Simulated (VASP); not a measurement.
# InSb in VASP: notebook

Runs on InSb. Level: PBE+D3(BJ). Tasks: single point.

Everything below comes from runs of VASP 6.6.1. Logs are shortened: lines on timing, memory, paths and dates and some standing lists are left out, and cuts for length are marked.

## Step 1: The cell of the first run

The cell holds a slab with vacuum, 2 atoms: a = 4.803 Å, b = 4.803 Å, c = 28.000 Å, α = 90.00°, β = 90.00°, γ = 120.00°.

## Step 2: Single point, PBE+D3(BJ)

The input, INCAR:

```
  PREC = Accurate
  ENCUT = 400
  EDIFF = 1E-6
  ISMEAR = 0
  SIGMA = 0.02
  LREAL = F
  LASPH = T
  NELM = 120
  ALGO = Normal
  ISIF = 2
  LWAVE = F
  LCHARG = F
  LDIPOL = T
  IDIPOL = 3
  DIPOL = 0.5 0.5 0.500
  GGA = PE
  IVDW = 12
  NBANDS = 16
  GGA_COMPAT = F
  NELMDL = -8
```

The input, KPOINTS:

```
Automatic mesh
0
Gamma
  9 9 1
```

The input, POSCAR:

```
InSb
1.0
    4.8030000000      0.0000000000      0.0000000000
   -2.4015000000      4.1595200144      0.0000000000
    0.0000000000      0.0000000000     28.0000000000
In Sb
1 1
Direct
    0.3333333333      0.6666666667      0.5088928571
    0.6666666667      0.3333333333      0.4911071429
```

Potentials or basis: VASP PAW PBE potentials, release 64 (In_d, Sb).

On the command line:

```
> cat potpaw_PBE.64/In_d/POTCAR potpaw_PBE.64/Sb/POTCAR > POTCAR
> mpirun -np 1 vasp_std > vasp.out
```

OUTCAR:

```text
PREC = Accurate
   ENCUT = 400
   EDIFF = 1E-6
   ISMEAR = 0
   LREAL = F
   LASPH = T
   NELM = 120
   ISIF = 2
   GGA = PE
   IVDW = 12
   NELMDL = -8
 IVDW          = 12

 ion  position               nearest neighbor table
   1  0.333  0.667  0.509-   2 2.82   2 2.82   2 2.82
   2  0.667  0.333  0.491-   1 2.82   1 2.82   1 2.82

  LATTYP: Found a hexagonal cell.
 ALAT       =     4.8030000000
 C/A-ratio  =     5.8296897772

  Lattice vectors:

 A1 = (   4.8030000000,   0.0000000000,   0.0000000000)
 A2 = (  -2.4015000000,   4.1595200144,   0.0000000000)
 A3 = (   0.0000000000,   0.0000000000,  28.0000000000)

Analysis of symmetry for initial positions (statically):
=====================================================================
 Subroutine PRICEL returns:
 Original cell was already a primitive cell.

 Routine SETGRP: Setting up the symmetry group for a
 hexagonal supercell.

 Subroutine GETGRP returns: Found  6 space group operations
 (whereof  6 operations were pure point group operations)
 out of a pool of 24 trial point group operations.

The static configuration has the point symmetry C_3v.

Analysis of symmetry for dynamics (positions and initial velocities):
=====================================================================
 Subroutine PRICEL returns:
 Original cell was already a primitive cell.

 Routine SETGRP: Setting up the symmetry group for a
 hexagonal supercell.

 Subroutine GETGRP returns: Found  6 space group operations
 (whereof  6 operations were pure point group operations)
 out of a pool of 24 trial point group operations.

The dynamic configuration has the point symmetry C_3v.

 Subroutine INISYM returns: Found  6 space group operations
 (whereof  6 operations are pure point group operations),
 and found     1 'primitive' translations

----------------------------------------------------------------------------------------

                                     Primitive cell

  volume of cell :     559.3889

  direct lattice vectors                    reciprocal lattice vectors
     4.803000000  0.000000000  0.000000000     0.208203206  0.120206177  0.000000000
    -2.401500000  4.159520014  0.000000000     0.000000000  0.240412354  0.000000000
     0.000000000  0.000000000 28.000000000     0.000000000  0.000000000  0.035714286

  length of vectors
     4.803000000  4.803000000 28.000000000     0.240412354  0.240412354  0.035714286

  position of ions in fractional coordinates (direct lattice)
     0.333333333  0.666666667  0.508892857
     0.666666667  0.333333333  0.491107143

  ion indices of the primitive-cell ions
   primitive index   ion index
                 1           1
                 2           2

----------------------------------------------------------------------------------------

 KPOINTS: Automatic mesh

Automatic generation of k-mesh.
 Grid dimensions read from file:
 generate k-points for:    9    9    1

 Generating k-lattice:

  Cartesian coordinates                     Fractional coordinates (reciprocal lattice)
     0.023133690  0.013356242  0.000000000     0.111111111  0.000000000  0.000000000
     0.000000000  0.026712484  0.000000000     0.000000000  0.111111111  0.000000000
     0.000000000  0.000000000  0.035714286     0.000000000  0.000000000  1.000000000

  Length of vectors
     0.026712484  0.026712484  0.035714286

  Shift w.r.t. Gamma in fractional coordinates (k-lattice)
     0.000000000  0.000000000  0.000000000

 Subroutine IBZKPT returns following result:
 ===========================================

 Found     12 irreducible k-points:

 Following reciprocal coordinates:
            Coordinates               Weight
  0.000000  0.000000  0.000000      1.000000
  0.111111  0.000000  0.000000      6.000000
  0.222222  0.000000  0.000000      6.000000
  0.333333  0.000000  0.000000      6.000000
  0.444444  0.000000  0.000000      6.000000
  0.111111  0.111111  0.000000      6.000000
  0.222222  0.111111  0.000000     12.000000
  0.333333  0.111111  0.000000     12.000000
  0.444444  0.111111  0.000000      6.000000
  0.222222  0.222222  0.000000      6.000000
  0.333333  0.222222  0.000000     12.000000
  0.333333  0.333333  0.000000      2.000000
   k-points           NKPTS =     12   k-points in BZ     NKDIM =     12   number of bands    NBANDS=     16
   number of dos      NEDOS =    301   number of ions     NIONS =      2
   total plane-waves  NPLWV = 196608
   dimension x,y,z NGX =    32 NGY =   32 NGZ =  192
   dimension x,y,z NGXF=    64 NGYF=   64 NGZF=  384
   ions per type =               1   1
   NGX,Y,Z   is equivalent  to a cutoff of  11.08, 11.08, 11.40 a.u.
   NGXF,Y,Z  is equivalent  to a cutoff of  22.15, 22.15, 22.80 a.u.
 SYSTEM =  unknown system
   PREC   = accura    normal or accurate (medium, high low for compatibility)
   ISTART =      0    job   : 0-new  1-cont  2-samecut
   ICHARG =      2    charge: 1-file 2-atom 10-const
   ISPIN  =      1    spin polarized calculation?
   LNONCOLLINEAR =      F non collinear calculations
   LSORBIT =      F    spin-orbit coupling
   LASPH  =      T    aspherical Exc in radial PAW
   ENCUT  =  400.0 eV  29.40 Ry    5.42 a.u.   7.83  7.83 45.66*2*pi/ulx,y,z
   NELM   =    120;   NELMIN=  2; NELMDL= -8     # of ELM steps
   EDIFF  = 0.1E-05   stopping-criterion for ELM
   LREAL  =      F    real-space projection
   EDIFFG = 0.1E-04   stopping-criterion for IOM
   NSW    =      0    number of steps for IOM
   IBRION =     -1    ionic relax: 0-MD 1-quasi-New 2-CG
   NFREE  =      0    steps in history (QN), initial steepest desc. (CG)
   ISIF   =      2    stress and relaxation
   ISYM   =      2    0-nonsym 1-usesym 2-fastsym
   POTIM  = 0.5000    time-step for ionic-motion
   TEBEG  =    0.0;   TEEND  =   0.0 temperature during run
   PSTRESS=    0.0 pullay stress
   NELECT =      18.0000    total number of electrons
   NUPDOWN=      -1.0000    fix difference up-down
   EMIN   =  10.00;   EMAX   =-10.00  energy-range for DOS
   EFERMI =   0.00;   METHOD = LEGACY
   ISMEAR =     0;   SIGMA  =   0.02  broadening in eV -4-tet -1-fermi 0-gaus
   EFERMI_NEDOS =   21; number of points for ismear=-14 and -15
   IALGO  =     38    algorithm
   IMIX   =      4    mixing-type and parameters
     AMIX     =   0.40;   BMIX     =  1.00
     AMIX_MAG =   1.60;   BMIX_MAG =  1.00
  volume/ion in A,a.u.               =     279.69      1887.47
  Fermi-wavevector in a.u.,A,eV,Ry     =   0.520708  0.983996  3.689043  0.271137
  Thomas-Fermi vector in A             =   1.538690
   LORBIT       =      0    0 simple, 1 ext, 2 COOP (PROOUT), +10 PAW based schemes
   GGA     = PE    functional components
   LHFCALC =     F    Hartree Fock is set to
   AEXX    =    0.0000 exact exchange contribution
   IVDW    =    12    specifies the selected vdW correction
   LEPSILON=     F    determine dielectric tensor
   LRPA    =     F    only Hartree local field effects (RPA)
 non-spin polarized calculation
 Gauss-broadening in eV      SIGMA  =   0.02
  energy-cutoff  :      400.00
  volume of cell :      559.39
 maximum number of plane-waves:     10196
 NGX is ok and might be reduce to    32
   NGX = 15   NGY = 15   NGZ = 91

 dipolmoment           0.000000      0.000000      0.000000 electrons x Angstroem

 number of electron      18.0000012 magnetization

 dipolmoment           0.000000      0.000000     -0.049860 electrons x Angstroem

 Free energy of the ion-electron system (eV)
  ---------------------------------------------------
  ext. energy  EPLUGINS =         0.00000000
  ---------------------------------------------------
  free energy    TOTEN  =        -6.13327204 eV

  energy without entropy =       -6.13299343  energy(sigma->0) =       -6.13313273

 E-fermi :  -3.6580     XC(G=0):  -1.5413

 val. band max:       -3.8095933822   @ k =   0.3333   0.2222   0.0000
 cond. band min:      -3.6580138807   @ k =   0.3333   0.3333   0.0000
 fundamental gap:      0.1515795015
 Fermi energy:        -3.6580138807

 k-point     1 :       0.0000    0.0000    0.0000
  band No.  band energies     occupation
      1     -18.1214      2.00000
      2     -18.0491      2.00000
      3     -18.0491      2.00000
      4     -18.0072      2.00000
      5     -18.0072      2.00000
      6     -12.9743      2.00000
[... 8 lines left out ...]
     15       1.0513      0.00000
     16       1.3580      0.00000

 k-point     2 :       0.1111    0.0000    0.0000
  band No.  band energies     occupation
      1     -18.1188      2.00000
      2     -18.0510      2.00000
      3     -18.0480      2.00000
      4     -18.0081      2.00000
      5     -18.0055      2.00000
      6     -12.8942      2.00000
[... 8 lines left out ...]
     15       1.0682      0.00000
     16       1.3748      0.00000

 k-point     3 :       0.2222    0.0000    0.0000
  band No.  band energies     occupation
      1     -18.1125      2.00000
      2     -18.0559      2.00000
      3     -18.0457      2.00000
      4     -18.0104      2.00000
      5     -18.0005      2.00000
      6     -12.6668      2.00000
[... 8 lines left out ...]
     15       1.3777      0.00000
     16       1.6207      0.00000

 k-point     4 :       0.3333    0.0000    0.0000
  band No.  band energies     occupation
      1     -18.1053      2.00000
      2     -18.0615      2.00000
      3     -18.0439      2.00000
      4     -18.0130      2.00000
      5     -17.9941      2.00000
      6     -12.3447      2.00000
[... 8 lines left out ...]
     15       2.1404      0.00000
     16       2.3099      0.00000
[... 96 lines left out ...]
 k-point    10 :       0.2222    0.2222    0.0000
  band No.  band energies     occupation
      1     -18.0991      2.00000
      2     -18.0658      2.00000
      3     -18.0440      2.00000
      4     -18.0137      2.00000
      5     -17.9920      2.00000
      6     -12.1769      2.00000
[... 8 lines left out ...]
     15       2.3046      0.00000
     16       2.5029      0.00000

 k-point    11 :       0.3333    0.2222    0.0000
  band No.  band energies     occupation
      1     -18.0918      2.00000
      2     -18.0715      2.00000
      3     -18.0438      2.00000
      4     -18.0148      2.00000
      5     -17.9892      2.00000
      6     -11.9441      2.00000
[... 8 lines left out ...]
     15       2.9234      0.00000
     16       3.0101      0.00000

 k-point    12 :       0.3333    0.3333    0.0000
  band No.  band energies     occupation
      1     -18.0843      2.00000
      2     -18.0779      2.00000
      3     -18.0440      2.00000
      4     -18.0151      2.00000
      5     -17.9886      2.00000
      6     -11.8548      2.00000
[... 8 lines left out ...]
     15       2.5575      0.00000
     16       2.9410      0.00000

------------------------ aborting loop because EDIFF is reached ----------------------------------------

 vacuum level on the upper side and lower side of the slab       (xc-potential included)        -0.227         0.215

 Edisp (eV)   -0.26124

 E8    (eV) :    -0.1333

  FORCE on cell =-STRESS in cart. coord.  units (eV):
  Direction    XX          YY          ZZ          XY          YZ          ZX
  --------------------------------------------------------------------------------------
  -------------------------------------------------------------------------------------
  Total      -1.07833    -1.07833     0.10421     0.00000    -0.00000     0.00000
  in kB      -3.08850    -3.08850     0.29846     0.00000    -0.00000     0.00000
  external pressure =       -1.96 kB  Pullay stress =        0.00 kB

 VOLUME and BASIS-vectors are now :
 -----------------------------------------------------------------------------
  energy-cutoff  :      400.00
  volume of cell :      559.39
      direct lattice vectors                 reciprocal lattice vectors
     4.803000000  0.000000000  0.000000000     0.208203206  0.120206177  0.000000000
    -2.401500000  4.159520014  0.000000000     0.000000000  0.240412354  0.000000000
     0.000000000  0.000000000 28.000000000     0.000000000  0.000000000  0.035714286

 POSITION                                       TOTAL-FORCE (eV/Angst)
 -----------------------------------------------------------------------------------
     -0.00000      2.77301     14.24900         0.000000     -0.000000      0.248303
      2.40150      1.38651     13.75100        -0.000000      0.000000     -0.248303
 -----------------------------------------------------------------------------------
    total drift:                               -0.000000      0.000000      0.000853

  FREE ENERGIE OF THE ION-ELECTRON SYSTEM (eV)
  ---------------------------------------------------
  free  energy   TOTEN  =        -6.3945078326 eV

  energy  without entropy=       -6.3942292205  energy(sigma->0) =       -6.39436853

 vacuum level on the upper side and lower side of the slab         0.944         1.396
```

It took 2.2 min on 1 thread of Intel Xeon 8481C, shared host; peak memory 0.48 GiB.

What came out:

```yaml
Free_energy: -6.3945 eV
Largest_force: 0.248 eV/Å
Band_gap_on_the_k_mesh: zero (bands 9 and 10 overlap by 0.23 eV)
Dispersion_energy_per_atom: -0.131 eV
```

Forces in eV/Å, atoms in the order of the input:
```
In   0.000  0.000  0.248
Sb   0.000  0.000 -0.248
```

Levels at points of the mesh, in eV from the Fermi level:
```csv
k point,band 7,band 8,band 9,band 10,band 11,band 12
"(0.00, 0.00, 0.00)",-1.99,-0.46,-0.46,-0.23,3.29,3.73
```

Caveat: spin-orbit coupling is left out, which moves the levels of the heavy elements.

## Step 3: Single point, PBE+D3(BJ)

The input, INCAR:

```
SYSTEM = InSb
PREC     = Accurate       ! precision mode
ENCUT    = 400            ! plane-wave cutoff, eV
EDIFF    = 1E-6           ! SCF threshold, eV
ISMEAR   = 0              ! smearing method
SIGMA    = 0.02           ! smearing width, eV
LREAL    = .False.        ! projectors in reciprocal space
LASPH    = .True.         ! aspherical terms in the spheres
NELM     = 120            ! most SCF steps
ALGO     = Normal         ! electronic algorithm
ISIF     = 2              ! what is computed and relaxed
LWAVE    = .False.        ! write WAVECAR
LCHARG   = .False.        ! write CHGCAR
LDIPOL   = .True.       
IDIPOL   = 3            
DIPOL    = 0.5 0.5 0.500
GGA      = PE             ! functional
IVDW     = 12             ! dispersion correction
NBANDS   = 16             ! bands
GGA_COMPAT= .False.      
NELMDL   = -8
```

The input, KPOINTS:

```
regular mesh
0
Gamma
  9 9 1
  0 0 0
```

The input, POSCAR:

```
InSb
1.0
    4.8030000000      0.0000000000      0.0000000000
   -2.4015000000      4.1595200144      0.0000000000
    0.0000000000      0.0000000000     28.0000000000
In Sb
1 1
Direct
    0.3333333333      0.6666666667      0.5207500000
    0.6666666667      0.3333333333      0.4792500000
```

Potentials or basis: VASP PAW PBE potentials, release 64 (In_d, Sb).

On the command line:

```
> cat potpaw_PBE.64/In_d/POTCAR potpaw_PBE.64/Sb/POTCAR > POTCAR
> mpirun -np 1 vasp_std > vasp.out
```

OUTCAR:

```text
SYSTEM = InSb
   PREC = Accurate
   ENCUT = 400
   EDIFF = 1E-6
   ISMEAR = 0
   LREAL = .False.
   LASPH = .True.
   NELM = 120
   ISIF = 2
   GGA = PE
   IVDW = 12
   NELMDL = -8
 IVDW          = 12

 ion  position               nearest neighbor table
   1  0.333  0.667  0.521-   2 3.01   2 3.01   2 3.01
   2  0.667  0.333  0.479-   1 3.01   1 3.01   1 3.01

  LATTYP: Found a hexagonal cell.
 ALAT       =     4.8030000000
 C/A-ratio  =     5.8296897772

  Lattice vectors:

 A1 = (   4.8030000000,   0.0000000000,   0.0000000000)
 A2 = (  -2.4015000000,   4.1595200144,   0.0000000000)
 A3 = (   0.0000000000,   0.0000000000,  28.0000000000)

Analysis of symmetry for initial positions (statically):
=====================================================================
 Subroutine PRICEL returns:
 Original cell was already a primitive cell.

 Routine SETGRP: Setting up the symmetry group for a
 hexagonal supercell.

 Subroutine GETGRP returns: Found  6 space group operations
 (whereof  6 operations were pure point group operations)
 out of a pool of 24 trial point group operations.

The static configuration has the point symmetry C_3v.

[... 156 lines left out ...]
 fundamental gap:      0.4503411541
 Fermi energy:        -3.0145715529

 k-point     1 :       0.0000    0.0000    0.0000
  band No.  band energies     occupation
      1     -17.4946      2.00000
      2     -17.4510      2.00000
      3     -17.4510      2.00000
      4     -17.3366      2.00000
      5     -17.3366      2.00000
      6     -12.1148      2.00000
[... 205 lines left out ...]
      3     -17.4556      2.00000
      4     -17.3417      2.00000
      5     -17.3243      2.00000
      6     -11.1801      2.00000
[... 8 lines left out ...]
     15       2.9429      0.00000
     16       3.0049      0.00000

------------------------ aborting loop because EDIFF is reached ----------------------------------------

 vacuum level on the upper side and lower side of the slab       (xc-potential included)        -0.455         0.443

 Edisp (eV)   -0.26095

 E8    (eV) :    -0.1333

  FORCE on cell =-STRESS in cart. coord.  units (eV):
  Direction    XX          YY          ZZ          XY          YZ          ZX
  --------------------------------------------------------------------------------------
  -------------------------------------------------------------------------------------
  Total      -2.25714    -2.25714    -1.40607    -0.00000     0.00000     0.00000
  in kB      -6.46480    -6.46480    -4.02719    -0.00000     0.00000     0.00000
  external pressure =       -5.65 kB  Pullay stress =        0.00 kB

 VOLUME and BASIS-vectors are now :
 -----------------------------------------------------------------------------
  energy-cutoff  :      400.00
  volume of cell :      559.39
      direct lattice vectors                 reciprocal lattice vectors
     4.803000000  0.000000000  0.000000000     0.208203206  0.120206177  0.000000000
    -2.401500000  4.159520014  0.000000000     0.000000000  0.240412354  0.000000000
     0.000000000  0.000000000 28.000000000     0.000000000  0.000000000  0.035714286

 POSITION                                       TOTAL-FORCE (eV/Angst)
 -----------------------------------------------------------------------------------
     -0.00000      2.77301     14.58100         0.000000     -0.000000     -1.195204
      2.40150      1.38651     13.41900        -0.000000      0.000000      1.195204
 -----------------------------------------------------------------------------------
    total drift:                               -0.000000      0.000000     -0.000727

  FREE ENERGIE OF THE ION-ELECTRON SYSTEM (eV)
  ---------------------------------------------------
  free  energy   TOTEN  =        -6.1559897177 eV

  energy  without entropy=       -6.1559897177  energy(sigma->0) =       -6.15598972

 vacuum level on the upper side and lower side of the slab         0.638         1.557
```

OSZICAR:

```text
N       E                     dE             d eps       ncg     rms          rms(c)
DAV:   1     0.840172657691E+02    0.84017E+02   -0.53609E+03   480   0.584E+02
DAV:   2    -0.124458989781E+00   -0.84142E+02   -0.83402E+02   480   0.187E+02
DAV:   3    -0.597788497904E+01   -0.58534E+01   -0.58354E+01   544   0.542E+01
[... 18 lines left out ...]
DAV:  22    -0.589501587119E+01   -0.21564E-04   -0.69599E-07   360   0.277E-03    0.437E-04
DAV:  23    -0.589502965566E+01   -0.13784E-04   -0.60092E-07   368   0.178E-03    0.232E-04
DAV:  24    -0.589503221634E+01   -0.25607E-05   -0.29338E-08   376   0.567E-04    0.119E-04
DAV:  25    -0.589503462335E+01   -0.24070E-05   -0.53373E-08   312   0.583E-04    0.742E-05
DAV:  26    -0.589503496413E+01   -0.34078E-06   -0.45028E-09   392   0.378E-04
   1 F= -.61559897E+01 E0= -.61559897E+01  d E =-.187063E-18
```

It took 2.3 min on 1 thread of Intel Xeon 8481C, shared host; peak memory 0.48 GiB.

What came out:

```yaml
Free_energy: -6.1560 eV
Largest_force: 1.195 eV/Å
Band_gap_on_the_k_mesh: 0.45 eV (least direct gap 0.67 eV)
Dispersion_energy_per_atom: -0.130 eV
```

Forces on the atoms (eV/Å):
```
In   0.000  0.000 -1.195
Sb   0.000  0.000  1.195
```

Caveat: semilocal functionals underestimate gaps, and a narrow one can read as zero; spin-orbit coupling is left out, which moves the levels of the heavy elements.

The gap in the log of VASP goes by the Fermi energy; the results here count the filled bands.